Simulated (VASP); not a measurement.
Runs of VASP 6.6.1 on TePb. The structure is that of space group Fm-3m (No. 225), or close to it. The cells are those of the table. 

```csv
cell,smearing,gap on the mesh (eV),pressure (GPa)
"a = 4.622 Å, angles 60.0°, 2 atoms",tetrahedron,1.09,0.0
"a = 4.622 Å, angles 60.0°, 2 atoms",gaussian 0.01 eV,1.09,0.0
"a = 4.598 Å, angles 60.0°, 2 atoms",gaussian 0.01 eV,1.06,0.7
"a = 4.633 Å, angles 59.7°, 2 atoms",gaussian 0.01 eV,(a),0.0
```

Alike in all rows: task single point; level r2SCAN; potentials or basis VASP PAW PBE potentials, release 64 (Te, Pb_d); no spin polarisation; k mesh 6 × 6 × 6; cutoff (eV) 550.

Q: Estimate the missing entries.

A: (a) 1.04.

Caveats: the PAW data sets were made with another functional, which shifts forces and pressure a little; spin-orbit coupling is left out, which moves the levels of the heavy elements.

A k mesh can miss the band edges, and the runs leave out spin-orbit coupling on Pb, Te.

Run times: 4 timed runs behind this (r2SCAN single point; inputs of 2 atoms) took 87 s to 5.3 min of wall time each, on one MPI rank of Intel Xeon 8481C. Launch command: `mpirun -np 1 vasp_std > vasp.out`. The hosts were shared with other jobs.
